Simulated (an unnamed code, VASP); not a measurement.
## Si2W: VASP beside the unnamed code

The input INCAR:

```
SYSTEM = Si2W
PREC = Accurate ; ENCUT = 600
EDIFF = 1E-7 ; ISMEAR = -1
SIGMA = 0.05 ; LREAL = .FALSE.
LASPH = .TRUE. ; NELM = 100
ALGO = Normal ; ISIF = 3
LWAVE = .FALSE. ; LCHARG = .FALSE.
GGA = RP ; IVDW = 12
IBRION = 2 ; NSW = 60
EDIFFG = -0.01
```

Contents of KPOINTS:

```
regular mesh
0
G
  12 12 12
  0 0 0
```

Contents of POSCAR:

```
Si2W
1.0
   -1.6069000000      1.6069000000      3.9149500000
    1.6069000000     -1.6069000000      3.9149500000
    1.6069000000      1.6069000000     -3.9149500000
W Si
1 2
Direct
    0.0000000000      0.0000000000      0.0000000000
    0.6653000000      0.6653000000      0.0000000000
    0.3347000000      0.3347000000      0.0000000000
```

Contents of input.yaml:

```yaml
crystal:
  lattice:
    - [-1.6069, 1.6069, 3.91495]
    - [1.6069, -1.6069, 3.91495]
    - [1.6069, 1.6069, -3.91495]
  atoms:
    - { symbol: W, position: [0.0, 0.0, 0.0] }
    - { symbol: Si, position: [0.6653, 0.6653, 0.0] }
    - { symbol: Si, position: [0.3347, 0.3347, 0.0] }
hamiltonian:
  xc: rpbe
  pseudopotentials: { kind: paw }
  dispersion: d3bj
kpoints:
  mp_grid: { grid: [12, 12, 12] }
scf:
  occupations: { method: fermi_dirac, width: 0.05 }
output:
  forces: true
  stress: true
  write_density: true
  write_potential: true
  elf: true
  volumetric_format: npy
relax:
  f_tol: 0.01
  max_steps: 40
  cell: { stress_tol: 0.05 }
```

Alike in both runs: task relaxation of cell and atoms; functional RPBE; dispersion D3(BJ); k mesh 12 × 12 × 12; occupations fermi-dirac, width 0.05 eV; no spin polarisation.

|  | VASP | unnamed code |
| --- | --- | --- |
| version | VASP 6.6.1 | unnamed code |
| potentials or method | VASP PAW PBE potentials, release 64 (W_sv, Si) | unnamed-code PAW |
| plane-wave cutoff (eV) | 600 | 420 |
| valence electrons in the cell | 22 | 22 |

|  | VASP | unnamed code | unnamed code less VASP |
| --- | --- | --- | --- |
| gap on the k mesh at the Fermi level, each at its own relaxed structure (eV) | none | none | - |
| relaxed volume (Å³/atom) | 11.76 | 11.77 | +0.010 |
| relaxed length of the cell vector where the two differ most in proportion (Å) | 4.357 | 4.358 | +0.0018 |

VASP's potentials were made for PBE, not for RPBE. A gap of «none» marks a metal or a gap that the smearing closes.

Neither program's run includes spin-orbit coupling. Noted on the unnamed code's run: the plane-wave basis is chosen anew once the cell has moved, so the energies of steps on either side of that aren't comparable.

How long it took:

|  | VASP | unnamed code |
| --- | --- | --- |
| wall time | not given | 11 s |
| run on | 1 core | 2 threads |
| processor | Intel Xeon 8259CL | Intel Xeon Platinum 8488C (Sapphire Rapids) |
| launch command | `mpirun -np 1 vasp_std > vasp.out` | `dft run input.yaml --threads 2 --pin off --max-ram 5632MiB --backend cpu --events-out ev --progress --plain --runs-dir out` |

Each time is that of a single run on a shared host, so it is rough. The unnamed code's time covers its whole relaxation, of 6 steps. The unnamed code was a development build. These times show the scale of the cost.
